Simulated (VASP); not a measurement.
Crystal: AlIn3Sb2N2.

```
Al In Sb N
1.0
     3.33507    0.00000    0.00000
    -1.66754    2.88826    0.00000
     0.00000    0.00000   16.73980
Al In Sb N
1 3 2 2
Direct
  0.00000 0.00000 0.58239
  0.66667 0.33333 0.38650
  0.66667 0.33333 0.07102
  0.00000 0.00000 0.90715
  0.00000 0.00000 0.21763
  0.66667 0.33333 0.76702
  0.33333 0.66667 0.57502
  0.33333 0.66667 0.99327
```

The cell was generated, and may not be a known phase.

* Program: VASP 6.6.1
* Task: relaxation of cell and atoms
* Functional: PBE
* Potentials or basis: VASP PAW PBE potentials, release 64 (Al, In_d, Sb, N)
* Cutoff: 600 eV
* k mesh: 6 × 6 × 1
* Occupations: gaussian, width 0.1 eV
* Spin: no spin polarisation

At the start: pressure 0.5 GPa; volume 20.16 Å³/atom.

Problem. Where does the relaxation end?

Solution. Over 25 steps the energy falls by 13.7 meV/atom and the volume is 20.75 Å³/atom (+3.0 %); space group P3m1 (No. 156, to 0.1 Å) before and after.

The path:
```
step  energy change (eV)  largest force (eV/Å)  pressure (GPa)  volume (Å³)
   1              0.0000                0.5343            0.54       161.25
   2             -0.0631                0.2715            0.01       162.82
   3             -0.0708                0.2382           -0.18       163.62
   4             -0.0804                0.2257            0.04       163.20
   5             -0.0876                0.1854            0.46       162.46
   6             -0.0929                0.1431           -0.16       163.77
   7             -0.0929                0.1461           -0.24       163.93
   8             -0.0974                0.0990           -0.04       163.84
   9             -0.0985                0.1195            0.12       163.76
  10             -0.1002                0.0593            0.00       164.25
  11             -0.1006                0.0876           -0.20       164.99
  12             -0.1007                0.0787           -0.17       164.79
  13             -0.1020                0.0731           -0.04       164.65
  14             -0.1028                0.0671            0.11       164.50
  15             -0.1030                0.1092            0.41       164.19
  16             -0.1031                0.0847            0.29       164.33
  17             -0.1039                0.0740            0.24       164.46
  18             -0.1056                0.0758            0.10       164.86
  19             -0.1059                0.1430           -0.15       165.67
  20             -0.1063                0.0915           -0.09       165.34
  21             -0.1070                0.0835           -0.03       165.34
  22             -0.1083                0.0574            0.10       165.35
  23             -0.1078                0.0648            0.37       165.37
  24             -0.1086                0.0522            0.19       165.36
  25             -0.1093                0.0359           -0.02       166.02
```

Final structure:
```xyz
8
Lattice="3.3151 0.0000 0.0000 -1.6575 2.8710 0.0000 0.0000 0.0000 17.4438" Properties=species:S:1:pos:R:3 pbc="T T T"
Al    1.6575    2.8710    9.9886
In    1.6575    0.9570    6.6144
In    1.6575    0.9570    1.2808
In    0.0000    0.0000   15.9433
Sb    0.0000    0.0000    3.8561
Sb    1.6575    0.9570   13.5210
N     0.0000    1.9140    9.9770
N     0.0000    1.9140   17.3158
```

Caveat: the k points lie up to 0.36 Å⁻¹ apart in the final cell, too coarse for converged energies and pressures of a metal.

Cost: the PBE cell relaxation behind this (8 atoms in its input) needed 20 min (wall time) on one MPI rank of Intel Xeon 8259CL. Command: `mpirun -np 1 vasp_std > vasp.out`. The host was shared with other jobs, which can slow a run.
